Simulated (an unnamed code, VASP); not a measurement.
# Two plane-wave programs on Si

The input INCAR:

```
SYSTEM = Si
ALGO = Normal
EDIFF = 1E-6
ENCUT = 500
GGA = PE
GGA_COMPAT = .False.
ISIF = 2
ISMEAR = 0
LASPH = .True.
LCHARG = .False.
LREAL = .False.
LWAVE = .False.
NBANDS = 26
NELM = 120
PREC = Accurate
SIGMA = 0.1
```

KPOINTS

```
k-points
0
Gamma
  10 6 6
  0 0 0
```

File POSCAR:

```
Si
1.0
    1.9257885549      3.3355636216      0.0000000000
    0.0000000000      0.0000000000      6.3657023502
    5.7773656645     -3.3355636216      0.0000000000
Si
8
Direct
    0.5000000000      0.0629602122      0.1666666667
    1.0000000000      0.0629602122      0.6666666667
    0.5000000000      0.5629602122      0.8333333333
    1.0000000000      0.5629602122      0.3333333333
    0.5000000000      0.4370397878      0.1666666667
    1.0000000000      0.4370397878      0.6666666667
    0.5000000000      0.9370397878      0.8333333333
    1.0000000000      0.9370397878      0.3333333333
```

Input for the unnamed code:

```yaml
crystal:
  lattice:
    - [1.9257885549, 3.3355636216, 0.0]
    - [0.0, 0.0, 6.3657023502]
    - [5.7773656645, -3.3355636216, 0.0]
  atoms:
    - { symbol: Si, position: [0.5, 0.0629602122, 0.1666666667] }
    - { symbol: Si, position: [1.0, 0.0629602122, 0.6666666667] }
    - { symbol: Si, position: [0.5, 0.5629602122, 0.8333333333] }
    - { symbol: Si, position: [1.0, 0.5629602122, 0.3333333333] }
    - { symbol: Si, position: [0.5, 0.4370397878, 0.1666666667] }
    - { symbol: Si, position: [1.0, 0.4370397878, 0.6666666667] }
    - { symbol: Si, position: [0.5, 0.9370397878, 0.8333333333] }
    - { symbol: Si, position: [1.0, 0.9370397878, 0.3333333333] }
basis:
  ecutwfc: 420
kpoints:
  mp_grid: { grid: [10, 6, 6] }
  band_path: { path: [VBM, CBM], npoints: 2 }
hamiltonian:
  xc: pbe
scf:
  occupations: { method: gaussian, width: 0.1 }
output:
  forces: true
  stress: true
  eigenvalues: true
checkpoint:
  read: start.run
  write: ck
  compress: false
  write_wavefunctions: false
  write_every: 100000
```

Alike in both runs: task single point; functional PBE; k mesh 10 × 6 × 6; occupations gaussian, width 0.1 eV; no spin polarisation.

```csv
,VASP,unnamed code
version,VASP 6.6.1,unnamed code
potentials or method,"VASP PAW PBE potentials, release 64 (Si)","scalar-relativistic, plane waves, PAW"
plane-wave cutoff (eV),500,420
valence electrons in the cell,32,32
```

|  | VASP | unnamed code | unnamed code less VASP |
| --- | --- | --- | --- |
| gap on the k mesh at the Fermi level (eV) | 0.45 | 0.45 | -0.002 |
| least direct gap on the mesh (eV) | 0.45 | 0.45 | -0.002 |
| pressure (GPa) | -0.1 | 0.0 | +0.08 |

How long it took:

- unnamed code: 33 s of wall time on 1 thread of an Intel Xeon 6975P-C (Granite Rapids), started by `dft run input.yaml --threads 1 --pin off --max-ram 2560MiB --backend cpu --events-out ev --progress --plain --runs-dir out`.

Each run was timed once on a shared host, so it is rough. A run may also have computed things that aren't shown. The unnamed code was a development build.
